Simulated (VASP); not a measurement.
# WSe2 in VASP: single point with PBEsol+D4

Aim: the single point of WSe2 with PBEsol+D4.

All numbers are computed with VASP 6.6.1; they aren't measurements. Logs are shortened: lines on timing, memory, paths and dates and some standing lists are left out, and cuts for length are marked.

## 1. The cell of the first run

The cell holds a slab with vacuum, 12 atoms: a = 6.280 Å, b = 6.280 Å, c = 24.520 Å, α = 90.00°, β = 90.00°, γ = 120.00°.

## 2. Single point, PBEsol+D4

INCAR reads:

```
PREC = Accurate ; ENCUT = 400
EDIFF = 1E-6 ; ISMEAR = 0
SIGMA = 0.04 ; LREAL = False
LASPH = True ; NELM = 120
ALGO = Normal ; ISIF = 2
LWAVE = False ; LCHARG = False
LDIPOL = True ; IDIPOL = 3
DIPOL = 0.5 0.5 0.374 ; GGA = PS
IVDW = 13 ; NBANDS = 64
GGA_COMPAT = False ; NELMDL = -8
```

KPOINTS reads:

```
regular mesh
0
Gamma
  6 6 1
```

POSCAR reads:

```
WSe2
1.0
    6.2797800653      0.0000000000      0.0000000000
   -3.1398900326      5.4384490668      0.0000000000
    0.0000000000      0.0000000000     24.5200000000
Se W
8 4
Direct
    0.3333333333      0.1666666667      0.3034152812
    0.3335010977      0.6659916194      0.3033668199
    0.8328180321      0.1651885109      0.3034153365
    0.8343120621      0.6661365742      0.3034165590
    0.3334004225      0.1676311339      0.4437576254
    0.3335172807      0.6659999782      0.4442023836
    0.8318379356      0.1643101489      0.4437602559
    0.8352122905      0.6660538590      0.4437383826
    0.1660272024      0.3330394429      0.3736496068
    0.1680085306      0.8334545884      0.3736440444
    0.6668020634      0.3326456537      0.3735688214
    0.6664611696      0.8315182054      0.3736455905
```

Potentials or basis: VASP PAW PBE potentials, release 64 (Se, W_sv).

Command:

```
cat potpaw_PBE.64/Se/POTCAR potpaw_PBE.64/W_sv/POTCAR > POTCAR
mpirun -np 1 vasp_std > vasp.out
```

OUTCAR:

```text
PREC = Accurate
   ENCUT = 400
   EDIFF = 1E-6
   ISMEAR = 0
   LREAL = False
   LASPH = True
   NELM = 120
   ISIF = 2
   GGA = PS
   IVDW = 13
   NELMDL = -8

 ion  position               nearest neighbor table
   1  0.333  0.167  0.303-  11 2.50  10 2.50   9 2.50
   2  0.334  0.666  0.303-  10 2.50  12 2.50   9 2.50
   3  0.833  0.165  0.303-  11 2.50   9 2.50  12 2.50
   4  0.834  0.666  0.303-  11 2.50  12 2.50  10 2.50
   5  0.333  0.168  0.444-   9 2.50  11 2.50  10 2.50
   6  0.334  0.666  0.444-   9 2.50  12 2.50  10 2.50
   7  0.832  0.164  0.444-  12 2.50  11 2.50   9 2.50
   8  0.835  0.666  0.444-  10 2.50  11 2.50  12 2.50
   9  0.166  0.333  0.374-   5 2.50   2 2.50   3 2.50   7 2.50   1 2.50   6 2.50  11 3.13  10 3.14
                            12 3.14  12 3.14  10 3.14  11 3.15
  10  0.168  0.833  0.374-   8 2.50   2 2.50   1 2.50   5 2.50   4 2.50   6 2.50  11 3.13  12 3.14
                             9 3.14   9 3.14  12 3.14  11 3.15
  11  0.667  0.333  0.374-   1 2.50   3 2.50   8 2.50   4 2.50   7 2.50   5 2.50  10 3.13   9 3.13
                            12 3.13  12 3.15   9 3.15  10 3.15
  12  0.666  0.832  0.374-   7 2.50   2 2.50   4 2.50   8 2.50   3 2.50   6 2.50  11 3.13  10 3.14
                             9 3.14   9 3.14  10 3.14  11 3.15

  LATTYP: Found a hexagonal cell.
 ALAT       =     6.2797800653
 C/A-ratio  =     3.9045953433

  Lattice vectors:

 A1 = (   6.2797800653,   0.0000000000,   0.0000000000)
 A2 = (  -3.1398900326,   5.4384490668,   0.0000000000)
 A3 = (   0.0000000000,   0.0000000000,  24.5200000000)

Analysis of symmetry for initial positions (statically):
=====================================================================
 Subroutine PRICEL returns:
 Original cell was already a primitive cell.

 Routine SETGRP: Setting up the symmetry group for a
 hexagonal supercell.

 Subroutine GETGRP returns: Found  1 space group operations
 (whereof  1 operations were pure point group operations)
 out of a pool of 24 trial point group operations.

The static configuration has the point symmetry C_1 .

Analysis of symmetry for dynamics (positions and initial velocities):
=====================================================================
 Subroutine PRICEL returns:
 Original cell was already a primitive cell.

 Routine SETGRP: Setting up the symmetry group for a
 hexagonal supercell.

 Subroutine GETGRP returns: Found  1 space group operations
 (whereof  1 operations were pure point group operations)
 out of a pool of 24 trial point group operations.

The dynamic configuration has the point symmetry C_1 .

 Subroutine INISYM returns: Found  1 space group operations
 (whereof  1 operations are pure point group operations),
 and found     1 'primitive' translations

----------------------------------------------------------------------------------------

                                     Primitive cell

  volume of cell :     837.4135

  direct lattice vectors                    reciprocal lattice vectors
     6.279780065  0.000000000  0.000000000     0.159241246  0.091937976  0.000000000
    -3.139890033  5.438449067  0.000000000     0.000000000  0.183875952  0.000000000
     0.000000000  0.000000000 24.520000000     0.000000000  0.000000000  0.040783034

  length of vectors
     6.279780065  6.279780065 24.520000000     0.183875952  0.183875952  0.040783034

  position of ions in fractional coordinates (direct lattice)
     0.333333333  0.166666667  0.303415281
     0.333501098  0.665991619  0.303366820
     0.832818032  0.165188511  0.303415337
     0.834312062  0.666136574  0.303416559
     0.333400422  0.167631134  0.443757625
     0.333517281  0.665999978  0.444202384
     0.831837936  0.164310149  0.443760256
     0.835212291  0.666053859  0.443738383
     0.166027202  0.333039443  0.373649607
     0.168008531  0.833454588  0.373644044
     0.666802063  0.332645654  0.373568821
     0.666461170  0.831518205  0.373645590

  ion indices of the primitive-cell ions
   primitive index   ion index
                 1           1
                 2           2
                 3           3
                 4           4
                 5           5
                 6           6
                 7           7
                 8           8
                 9           9
                10          10
                11          11
                12          12

----------------------------------------------------------------------------------------

 KPOINTS: regular mesh

Automatic generation of k-mesh.
 Grid dimensions read from file:
 generate k-points for:    6    6    1

 Generating k-lattice:

  Cartesian coordinates                     Fractional coordinates (reciprocal lattice)
     0.026540208  0.015322996  0.000000000     0.166666667  0.000000000  0.000000000
     0.000000000  0.030645992  0.000000000     0.000000000  0.166666667  0.000000000
     0.000000000  0.000000000  0.040783034     0.000000000  0.000000000  1.000000000

  Length of vectors
     0.030645992  0.030645992  0.040783034

  Shift w.r.t. Gamma in fractional coordinates (k-lattice)
     0.000000000  0.000000000  0.000000000

 Subroutine IBZKPT returns following result:
 ===========================================

 Found     20 irreducible k-points:

 Following reciprocal coordinates:
            Coordinates               Weight
  0.000000  0.000000  0.000000      1.000000
  0.166667 -0.000000  0.000000      2.000000
  0.000000  0.166667  0.000000      2.000000
 -0.166667  0.166667  0.000000      2.000000
  0.333333 -0.000000  0.000000      2.000000
  0.000000  0.333333  0.000000      2.000000
[... 12 lines left out ...]
  0.500000 -0.166667  0.000000      2.000000
  0.333333  0.333333  0.000000      2.000000
   k-points           NKPTS =     20   k-points in BZ     NKDIM =     20   number of bands    NBANDS=     64
   number of dos      NEDOS =    301   number of ions     NIONS =     12
   total plane-waves  NPLWV = 282240
   dimension x,y,z NGX =    42 NGY =   42 NGZ =  160
   dimension x,y,z NGXF=    84 NGYF=   84 NGZF=  320
   ions per type =               8   4
   NGX,Y,Z   is equivalent  to a cutoff of  11.12, 11.12, 10.85 a.u.
   NGXF,Y,Z  is equivalent  to a cutoff of  22.24, 22.24, 21.70 a.u.
 SYSTEM =  unknown system
   PREC   = accura    normal or accurate (medium, high low for compatibility)
   ISTART =      0    job   : 0-new  1-cont  2-samecut
   ICHARG =      2    charge: 1-file 2-atom 10-const
   ISPIN  =      1    spin polarized calculation?
   LNONCOLLINEAR =      F non collinear calculations
   LSORBIT =      F    spin-orbit coupling
   LASPH  =      T    aspherical Exc in radial PAW
   ENCUT  =  400.0 eV  29.40 Ry    5.42 a.u.  10.24 10.24 39.99*2*pi/ulx,y,z
   NELM   =    120;   NELMIN=  2; NELMDL= -8     # of ELM steps
   EDIFF  = 0.1E-05   stopping-criterion for ELM
   LREAL  =      F    real-space projection
   EDIFFG = 0.1E-04   stopping-criterion for IOM
   NSW    =      0    number of steps for IOM
   IBRION =     -1    ionic relax: 0-MD 1-quasi-New 2-CG
   NFREE  =      0    steps in history (QN), initial steepest desc. (CG)
   ISIF   =      2    stress and relaxation
   ISYM   =      2    0-nonsym 1-usesym 2-fastsym
   POTIM  = 0.5000    time-step for ionic-motion
   TEBEG  =    0.0;   TEEND  =   0.0 temperature during run
   PSTRESS=    0.0 pullay stress
   NELECT =     104.0000    total number of electrons
   NUPDOWN=      -1.0000    fix difference up-down
   EMIN   =  10.00;   EMAX   =-10.00  energy-range for DOS
   EFERMI =   0.00;   METHOD = LEGACY
   ISMEAR =     0;   SIGMA  =   0.04  broadening in eV -4-tet -1-fermi 0-gaus
   EFERMI_NEDOS =   21; number of points for ismear=-14 and -15
   IALGO  =     38    algorithm
   IMIX   =      4    mixing-type and parameters
     AMIX     =   0.40;   BMIX     =  1.00
     AMIX_MAG =   1.60;   BMIX_MAG =  1.00
  volume/ion in A,a.u.               =      69.78       470.93
  Fermi-wavevector in a.u.,A,eV,Ry     =   0.816782  1.543493  9.076885  0.667132
  Thomas-Fermi vector in A             =   1.927112
   LORBIT       =      0    0 simple, 1 ext, 2 COOP (PROOUT), +10 PAW based schemes
   GGA     = PS    functional components
   LHFCALC =     F    Hartree Fock is set to
   AEXX    =    0.0000 exact exchange contribution
   IVDW    =    13    specifies the selected vdW correction
   LEPSILON=     F    determine dielectric tensor
   LRPA    =     F    only Hartree local field effects (RPA)
 non-spin polarized calculation
 Gauss-broadening in eV      SIGMA  =   0.04
  energy-cutoff  :      400.00
  volume of cell :      837.41
 maximum number of plane-waves:     15234
 NGX is ok and might be reduce to    42
   NGX = 21   NGY = 21   NGZ = 79

 dipolmoment           0.000000      0.000000      0.000048 electrons x Angstroem

 number of electron     104.0000026 magnetization

 dipolmoment           0.000000      0.000000     -0.000044 electrons x Angstroem

 Free energy of the ion-electron system (eV)
  ---------------------------------------------------
  ext. energy  EPLUGINS =         0.00000000
  ---------------------------------------------------
  free energy    TOTEN  =       -92.29488376 eV

  energy without entropy =      -92.29488376  energy(sigma->0) =      -92.29488376

 E-fermi :  -1.6865     XC(G=0):  -3.4549

 val. band max:       -1.8670080175   @ k =   0.3333   0.3333   0.0000
 cond. band min:      -0.4104179607   @ k =   0.3333   0.3333   0.0000
 fundamental gap:      1.4565900568
 Fermi energy:        -1.6864671363

 k-point     1 :       0.0000    0.0000    0.0000
  band No.  band energies     occupation
      1     -75.6349      2.00000
      2     -75.6148      2.00000
      3     -75.6147      2.00000
      4     -75.6135      2.00000
      5     -40.0777      2.00000
      6     -40.0775      2.00000
[... 56 lines left out ...]
     63       1.9368      0.00000
     64       1.9426      0.00000

 k-point     2 :       0.1667   -0.0000    0.0000
  band No.  band energies     occupation
      1     -75.6335      2.00000
      2     -75.6159      2.00000
      3     -75.6148      2.00000
      4     -75.6137      2.00000
      5     -40.0641      2.00000
      6     -40.0634      2.00000
[... 56 lines left out ...]
     63       1.8643      0.00000
     64       2.0437      0.00000

 k-point     3 :       0.0000    0.1667    0.0000
  band No.  band energies     occupation
      1     -75.6335      2.00000
      2     -75.6159      2.00000
      3     -75.6147      2.00000
      4     -75.6137      2.00000
      5     -40.0641      2.00000
      6     -40.0634      2.00000
[... 1128 lines left out ...]
     63       1.3888      0.00000
     64       1.8404      0.00000

 k-point    20 :       0.3333    0.3333    0.0000
  band No.  band energies     occupation
      1     -75.6226      2.00000
      2     -75.6223      2.00000
      3     -75.6213      2.00000
      4     -75.6117      2.00000
      5     -39.9797      2.00000
      6     -39.9587      2.00000
[... 56 lines left out ...]
     63       0.9787      0.00000
     64       1.9384      0.00000

------------------------ aborting loop because EDIFF is reached ----------------------------------------

 vacuum level on the upper side and lower side of the slab       (xc-potential included)        -0.006        -0.005

  DFT-D4 for vdW energy calculation

  Edisp (eV):   -2.49469

  FORCE on cell =-STRESS in cart. coord.  units (eV):
  Direction    XX          YY          ZZ          XY          YZ          ZX
  --------------------------------------------------------------------------------------
  -------------------------------------------------------------------------------------
  Total      13.66655    13.66685     0.81718     0.00023    -0.00092     0.00018
  in kB      26.14746    26.14803     1.56347     0.00044    -0.00177     0.00034
  external pressure =       17.95 kB  Pullay stress =        0.00 kB

 VOLUME and BASIS-vectors are now :
 -----------------------------------------------------------------------------
  energy-cutoff  :      400.00
  volume of cell :      837.41
      direct lattice vectors                 reciprocal lattice vectors
     6.279780065  0.000000000  0.000000000     0.159241246  0.091937976  0.000000000
    -3.139890033  5.438449067  0.000000000     0.000000000  0.183875952  0.000000000
     0.000000000  0.000000000 24.520000000     0.000000000  0.000000000  0.040783034

 POSITION                                       TOTAL-FORCE (eV/Angst)
 -----------------------------------------------------------------------------------
      1.56995      0.90641      7.43974         0.000548     -0.001861     -0.070372
      0.00317      3.62196      7.43855         0.000050     -0.000116     -0.071272
      4.71124      0.89837      7.43974         0.001743      0.001703     -0.070310
      3.14770      3.62275      7.43977        -0.002394      0.000493     -0.070190
      1.56734      0.91165     10.88094         0.045270     -0.055372      0.093881
      0.00325      3.62201     10.89184        -0.001007      0.000386     -0.025119
      4.70784      0.89359     10.88100         0.026624      0.064624      0.093221
      3.15361      3.62230     10.88047        -0.070820     -0.010000      0.099079
     -0.00309      1.81122      9.16189         0.027593      0.000401      0.002525
     -1.56190      4.53270      9.16175        -0.013336     -0.023813      0.003945
      3.14290      1.80908      9.15991         0.000208      0.000077      0.011048
      1.57435      4.52217      9.16179        -0.014479      0.023476      0.003564
 -----------------------------------------------------------------------------------
    total drift:                               -0.000921      0.001128      0.000481

  FREE ENERGIE OF THE ION-ELECTRON SYSTEM (eV)
  ---------------------------------------------------
  free  energy   TOTEN  =       -94.7895757300 eV

  energy  without entropy=      -94.7895757300  energy(sigma->0) =      -94.78957573

 vacuum level on the upper side and lower side of the slab         3.136         3.138
```

It took 46 min on 1 thread of Intel Xeon 8259CL, shared host; peak memory 0.91 GiB.

Results:

```yaml
Free_energy: -94.7896 eV
Largest_force: 0.122 eV/Å
Band_gap_on_the_k_mesh: 1.46 eV
Dispersion_energy_per_atom: -0.208 eV
```

Forces on the atoms (eV/Å):
```
Se   0.001 -0.002 -0.070
Se   0.000  0.000 -0.071
Se   0.002  0.002 -0.070
Se  -0.002  0.000 -0.070
Se   0.045 -0.055  0.094
Se  -0.001  0.000 -0.025
Se   0.027  0.065  0.093
Se  -0.071 -0.010  0.099
W    0.028  0.000  0.003
W   -0.013 -0.024  0.004
W    0.000  0.000  0.011
W   -0.014  0.023  0.004
```

Levels at points of the mesh, in eV from the valence-band top:
```
           k point  band 50  band 51  band 52  band 53  band 54  band 55
(0.00, 0.00, 0.00)    -0.44    -0.43    -0.43     2.94     2.94     2.95
(0.50, 0.00, 0.00)    -1.08    -0.50    -0.48     1.74     1.75     2.09
(0.00, 0.50, 0.00)    -1.08    -0.50    -0.48     1.74     1.75     2.09
(0.50, 0.50, 0.00)    -1.07    -0.50    -0.48     1.74     1.75     2.09
```

Caveat: the PAW data sets were made with another functional, which shifts forces and pressure a little; spin-orbit coupling is left out, which moves the levels of the heavy elements.
